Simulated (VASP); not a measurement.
# Al15N15O (a cell with a defect) in VASP: notebook, part 2 of 2

VASP 6.6.1. The steps go on from the part before.

## (4) Single point, LDA, collinear spin

Input file INCAR:

```
SYSTEM = Al15N15O
ALGO = Normal ; EDIFF = 1E-7
ENCUT = 520 ; ISIF = 2
ISMEAR = -1 ; ISPIN = 2
LASPH = .TRUE. ; LCHARG = .TRUE.
LELF = .TRUE. ; LORBIT = 11
LREAL = Auto ; LVHAR = .TRUE.
LWAVE = .FALSE. ; MAGMOM = 0 0 0 0 0 0 0 0 0 0 0 0 0 0 0 0.04 0.03 0.05 0.52 0.34 0.01 0.06 0 0.36 0.01 0.06 0 0.01 0 0 0.01
NBANDS = 88 ; NELM = 150
NUPDOWN = 2.0 ; PREC = Accurate
SIGMA = 0.01
```

Input file KPOINTS:

```
Automatic mesh
0
Gamma
  1 1 1
  0.25 0.25 0.25
```

Input file POSCAR:

```
Al15N15O
1.0
    6.2595139128      0.0000000578      0.0000000000
   -3.1297570064      5.4208980350      0.0000000000
    0.0000000000      0.0000000000     10.0348065929
Al O N
15 1 15
Direct
    0.3339123795      0.1683018025      0.2517760681
    0.3369962463      0.1662624925      0.7511146112
    0.1673217804      0.3356418593      1.0004185739
    0.3394946221      0.6696261860      0.2519266031
    0.1714819036      0.8354260705      0.4981343096
    0.3385648692      0.6758112882      0.7479443652
    0.1674906643      0.8345954502      1.0013803480
    0.8319788318      0.1623902215      0.2511249460
    0.6666813861      0.3312279981      0.4981366181
    0.8279957865      0.1650328994      0.7479241860
    0.6678430960      0.3355040973      1.0012595438
    0.8356523273      0.6668119480      0.2488670953
    0.6723335759      0.8280449870      0.5026429229
    0.8362514021      0.6673505895      0.7499191331
    0.6692843362      0.8336600688      0.9985635055
    0.3421019599      0.1605606561      0.4355078944
    0.1686986783      0.3329767961      0.1919601994
    0.3333924827      0.1690216681      0.9410079291
    0.1691380412      0.3353294900      0.7131641158
    0.3604773803      0.7074748613      0.4355281913
    0.1705840326      0.8346176374      0.1902835406
    0.3338025482      0.6706717128      0.9394790556
    0.1701864340      0.8372068043      0.6875606985
    0.7918554252      0.1394290798      0.4347417453
    0.6675407753      0.3320620738      0.1900639439
    0.8320667495      0.1694248868      0.9393481078
    0.6663166272      0.3331140239      0.6874519800
    0.8374463252      0.6648825438      0.4391098873
    0.6712807745      0.8302606496      0.1859020815
    0.8350366376      0.6680176348      0.9388764105
    0.6713684472      0.8323485134      0.6923063341
```

Potentials or basis: VASP PAW LDA potentials, release 64 (Al, O, N).

Launch:

```
$ cat potpaw_LDA.64/Al/POTCAR potpaw_LDA.64/O/POTCAR potpaw_LDA.64/N/POTCAR > POTCAR
$ mpirun -np 1 vasp_std > vasp.out
```

OUTCAR:

```text
SYSTEM = Al15N15O
   EDIFF = 1E-7
   ENCUT = 520
   ISIF = 2
   ISMEAR = -1
   ISPIN = 2
   LASPH = .TRUE.
   LORBIT = 11
   LREAL = Auto
   NELM = 150
   NUPDOWN = 2.0
   PREC = Accurate

 ion  position               nearest neighbor table
   1  0.334  0.168  0.252-  16 1.85  17 1.89  21 1.91  25 1.91   9 3.06   5 3.06   7 3.10  11 3.10
                             3 3.10   4 3.12   8 3.12  12 3.13  12 3.13   8 3.14   4 3.14
   2  0.337  0.166  0.751-  19 1.87  23 1.89  27 1.90  18 1.91   6 3.08  10 3.08  11 3.09   7 3.09
                             3 3.10   9 3.10   5 3.11  14 3.13  14 3.13  10 3.18   6 3.18
   3  0.167  0.336  0.000-  18 1.90  22 1.92  26 1.92  17 1.92   8 3.10   2 3.10   1 3.10   4 3.11
                             7 3.12  11 3.13  15 3.13  15 3.13  10 3.13  11 3.13   6 3.13   7 3.14
   4  0.339  0.670  0.252-  20 1.85  21 1.91  29 1.92  17 1.92   5 3.06   8 3.08  13 3.10   3 3.11
                             7 3.11  15 3.11  12 3.11   1 3.12   1 3.14  12 3.15   8 3.18
   5  0.171  0.835  0.498-  20 1.84  16 1.87  23 1.90  28 1.91   1 3.06   4 3.06   6 3.07  12 3.09
                             9 3.10  13 3.10   2 3.11  14 3.11   9 3.16  13 3.16
   6  0.339  0.676  0.748-  19 1.88  23 1.89  31 1.89  22 1.92  13 3.06  10 3.06   5 3.07   2 3.08
                            15 3.09   7 3.11  14 3.12   3 3.13  14 3.14   2 3.18  10 3.20
   7  0.167  0.835  0.001-  22 1.89  21 1.90  30 1.91  18 1.91  12 3.07   2 3.09   1 3.10  14 3.10
                             4 3.11   6 3.11  15 3.12   3 3.12  11 3.13  11 3.13   3 3.14  15 3.14
   8  0.832  0.162  0.251-  24 1.86  25 1.91  29 1.92  17 1.92   9 3.07   4 3.08  15 3.10  11 3.10
[... 1235 lines left out ...]
     0.000000000  0.000000000 10.034806593     0.000000000  0.000000000  0.099653141

 POSITION                                       TOTAL-FORCE (eV/Angst)
 -----------------------------------------------------------------------------------
      1.56339      0.91235      2.52652         0.072606     -0.036716      0.037018
      1.58907      0.90129      7.53729        -0.014817      0.021683     -0.074124
     -0.00312      1.81948      0.00420        -0.123297      0.054278     -0.090430
      0.02930      3.62998      2.52803         0.054539     -0.167935     -0.146683
     -1.54129      4.52876      4.99868        -0.219601      0.186806      0.104702
      0.00413      3.66350      7.50548         0.096964     -0.271603      0.035110
[... 23 lines left out ...]
      3.13619      3.62126      9.42144         0.162777     -0.095567      0.034333
      1.59739      4.51208      6.94716        -0.175285      0.085406     -0.157397
 -----------------------------------------------------------------------------------
    total drift:                               -0.002475      0.001822      0.006983

  FREE ENERGIE OF THE ION-ELECTRON SYSTEM (eV)
  ---------------------------------------------------
  free  energy   TOTEN  =      -252.4705500013 eV

  energy  without entropy=     -252.4705496574  energy(sigma->0) =     -252.47054983

 total charge

# of ion       s       p       d       tot
------------------------------------------
    1        0.375   0.428   0.000   0.802
    2        0.383   0.451   0.000   0.834
    3        0.376   0.431   0.000   0.807
    4        0.380   0.442   0.000   0.822
    5        0.375   0.435   0.000   0.810
    6        0.382   0.446   0.000   0.828
[... 23 lines left out ...]
   30        1.217   2.583   0.000   3.800
   31        1.217   2.596   0.000   3.813
--------------------------------------------------
tot         25.583  48.508   0.000  74.092

 magnetization (x)

# of ion       s       p       d       tot
------------------------------------------
    1       -0.000   0.000   0.000   0.000
    2       -0.002  -0.003   0.000  -0.005
    3        0.001   0.000   0.000   0.001
    4       -0.001  -0.001   0.000  -0.002
    5       -0.001  -0.001   0.000  -0.002
    6       -0.002  -0.003   0.000  -0.005
[... 23 lines left out ...]
   30       -0.000   0.001   0.000   0.001
   31       -0.001   0.002   0.000   0.002
--------------------------------------------------
tot          0.023   1.286   0.000   1.308
```

OSZICAR:

```text
N       E                     dE             d eps       ncg     rms          rms(c)
DAV:   1     0.509351912740E+03    0.50935E+03   -0.58673E+04  2112   0.129E+03
DAV:   2    -0.235350637783E+03   -0.74470E+03   -0.71719E+03  2672   0.257E+02
[... 10 lines left out ...]
DAV:  13    -0.252470556110E+03   -0.16326E-04   -0.13067E-03  2584   0.118E-01    0.649E-02
DAV:  14    -0.252470551934E+03    0.41767E-05   -0.13579E-04  2680   0.455E-02    0.301E-02
DAV:  15    -0.252470550659E+03    0.12745E-05   -0.73752E-05  2560   0.257E-02    0.175E-02
DAV:  16    -0.252470549881E+03    0.77842E-06   -0.12553E-05  2880   0.114E-02    0.955E-03
DAV:  17    -0.252470550080E+03   -0.19926E-06   -0.21471E-06  2672   0.523E-03    0.365E-03
DAV:  18    -0.252470550040E+03    0.39534E-07   -0.15217E-06  2360   0.349E-03    0.233E-03
DAV:  19    -0.252470550001E+03    0.39019E-07   -0.43736E-07  1712   0.210E-03
   1 F= -.25247055E+03 E0= -.25247055E+03  d E =-.343891E-06  mag=     2.0000
```

stdout:

```text
POSCAR found type information on POSCAR AlO N
 POSCAR found :  3 types and      31 ions
 scaLAPACK will be used
 LDA part: xc-table for (Slater(with rela. corr.)+CA(PZ))
 , standard interpolation
 POSCAR, INCAR and KPOINTS ok, starting setup
 FFT: planning ... GRIDC
 FFT: planning ... GRID_SOFT
 FFT: planning ... GRID
 WAVECAR not read
 entering main loop
```

Wall time 9.7 min (1 thread of AMD EPYC 9R45 (Zen 5), shared host); peak memory 0.48 GiB.

What came out:

- Free energy: -252.4706 eV
- Pressure: -6.8 GPa
- Largest force: 0.569 eV/Å
- Net moment: 2.00 μB per cell
- Site moments: Al +0.00, -0.01, -0.00 (each value once); O +0.03; N +0.02, +0.04, +0.44, +0.33, +0.01, +0.05, +0.00, +0.34 (each value once) μB
- Valence electrons inside the program's atomic spheres: Al 0.80, 0.83, 0.81, 0.82, 0.85 (each value once); O 5.08; N 3.78, 3.79, 3.69, 3.73, 3.80, 3.81 (each value once)

Forces in eV/Å, atoms in the order of the input:
```
Al   0.073 -0.037  0.037
Al  -0.015  0.022 -0.074
Al  -0.123  0.054 -0.090
Al   0.055 -0.168 -0.147
Al  -0.220  0.187  0.105
Al   0.097 -0.272  0.035
Al  -0.074  0.070 -0.042
Al   0.164  0.025 -0.089
Al  -0.204  0.045  0.081
Al   0.292  0.065  0.016
Al  -0.081  0.025 -0.049
Al   0.128 -0.078  0.036
Al   0.150 -0.040  0.262
Al   0.119 -0.086 -0.009
Al  -0.136  0.080 -0.060
O    0.470 -0.300 -0.110
N   -0.170  0.117 -0.027
N    0.207 -0.108  0.044
N   -0.217  0.079  0.105
N   -0.081 -0.079 -0.131
N   -0.167  0.071  0.048
N    0.146 -0.050  0.054
N   -0.126  0.085  0.041
N    0.008  0.167 -0.099
N   -0.141  0.096  0.052
N    0.140 -0.118  0.082
N   -0.149  0.074  0.060
N    0.048 -0.032 -0.075
N   -0.181  0.115  0.065
N    0.163 -0.096  0.034
N   -0.175  0.085 -0.157
```

Stress tensor (GPa, compression positive):
```
-7.16 -1.31  0.06
-1.31 -8.65  0.02
 0.06  0.02 -4.48
```

Caveat: the k points lie up to 0.58 Å⁻¹ apart; the total moment is fixed, so each spin has its own Fermi level and the state may be an excited one.

## (5) Single point, PBE, collinear spin

Input file INCAR:

```
SYSTEM = Al15N15O
PREC = Accurate
ENCUT = 520
EDIFF = 1E-7
ISMEAR = 0
SIGMA = 0.01
LREAL = Auto
LASPH = .True.
NELM = 150
ALGO = Normal
ISIF = 2
LWAVE = .False.
LCHARG = .True.
ISPIN = 2
MAGMOM = 0 0 0 0 0 0 0 0 0 0 0 0 0 0 0 0 0.01 0.01 0.18 0.26 0 0.01 0 0.25 0 0.01 0 0.01 0 0 0
LORBIT = 11
NUPDOWN = 1.0
GGA = PE
LELF = .True.
LVHAR = .True.
NBANDS = 88
NELECT = 127.0
```

KPOINTS is that of step 4.

Input file POSCAR:

```
Al15N15O
1.0
    6.2595139128      0.0000000578      0.0000000000
   -3.1297570064      5.4208980350      0.0000000000
    0.0000000000      0.0000000000     10.0348065929
Al O N
15 1 15
Direct
    0.3329488947      0.1674328933      0.2522640480
    0.3287629836      0.1712145416      0.7486265185
    0.1646385985      0.3352904917      0.9978082713
    0.3360141771      0.6666932551      0.2544204827
    0.1691601987      0.8324239754      0.4994491601
    0.3300127175      0.6653614638      0.7467072548
    0.1664138987      0.8351848181      1.0012378006
    0.8330986320      0.1641516285      0.2543819965
    0.6673700674      0.3304450010      0.4994394873
    0.8347143164      0.1700032272      0.7467638790
    0.6647801653      0.3337025127      1.0012861406
    0.8333313193      0.6669881168      0.2503624886
    0.6679116761      0.8318309315      0.5033739700
    0.8324524608      0.6676022811      0.7496321035
    0.6652682389      0.8347848863      0.9990941715
    0.3435809744      0.1566612540      0.4340190927
    0.1680885237      0.3320920374      0.1908152100
    0.3314353097      0.1682107236      0.9413034893
    0.1651021979      0.3350721507      0.7041628271
    0.3536830807      0.7002324813      0.4373866036
    0.1680071557      0.8333513273      0.1908837990
    0.3313139362      0.6719635218      0.9406680014
    0.1672761522      0.8371670734      0.6887553340
    0.7987249189      0.1454107593      0.4371142623
    0.6673000773      0.3328005910      0.1908190412
    0.8279326799      0.1687319694      0.9407675446
    0.6631253417      0.3328582842      0.6887963379
    0.8338896307      0.6660061756      0.4399942237
    0.6692348649      0.8308488398      0.1873099712
    0.8318244775      0.6682198841      0.9398842078
    0.6673576884      0.8325804378      0.6936233154
```

Potentials or basis: VASP PAW PBE potentials, release 64 (Al, O, N).

Launch:

```
$ cat potpaw_PBE.64/Al/POTCAR potpaw_PBE.64/O/POTCAR potpaw_PBE.64/N/POTCAR > POTCAR
$ mpirun -np 1 vasp_std > vasp.out
```

It took 10 min on 1 thread of AMD EPYC 9R45 (Zen 5), shared host; peak memory 0.67 GiB.

Results (log left out):

| Item | Value |
| --- | --- |
| Free energy | -223.5603 eV |
| Largest force | 0.290 eV/Å |
| Net moment | 1.00 μB per cell |
| Site moments | Al +0.00, -0.00, -0.01 (each value once); O +0.00; N +0.01, +0.12, +0.26, +0.00, -0.00 (each value once) μB |
| Valence electrons inside the program's atomic spheres | Al 0.80, 0.82, 0.81, 0.84 (each value once); O 5.13; N 3.83, 3.85, 3.80, 3.84, 3.86 (each value once) |

Forces in eV/Å, atoms in the order of the input:
```
Al   0.091 -0.050 -0.044
Al  -0.017  0.022  0.029
Al  -0.115  0.069 -0.120
Al   0.089 -0.049 -0.145
Al  -0.191  0.160  0.092
Al   0.099 -0.243  0.041
Al  -0.089  0.088 -0.035
Al   0.119 -0.057 -0.165
Al  -0.227  0.113  0.101
Al   0.264  0.036  0.040
Al  -0.128  0.029 -0.055
Al   0.107 -0.043 -0.011
Al   0.138 -0.102  0.234
Al   0.151 -0.085  0.011
Al  -0.147  0.080 -0.032
O    0.176 -0.122  0.012
N   -0.201  0.105  0.073
N    0.236 -0.112  0.092
N   -0.188  0.096  0.028
N    0.012 -0.169 -0.122
N   -0.161  0.057  0.051
N    0.189 -0.063  0.048
N   -0.151  0.060  0.011
N    0.159  0.111 -0.101
N   -0.152  0.072  0.057
N    0.156 -0.135  0.036
N   -0.145  0.087  0.006
N    0.081 -0.056 -0.036
N   -0.158  0.093  0.057
N    0.178 -0.103  0.016
N   -0.175  0.111 -0.168
```

Caveat: the k points lie up to 0.58 Å⁻¹ apart; the cell carries a net charge on a neutralising background, which shifts energy and pressure; the cell is charged against a uniform background, so pressure and absolute levels hang on convention; the total moment is fixed, so each spin has its own Fermi level and the state may be an excited one.
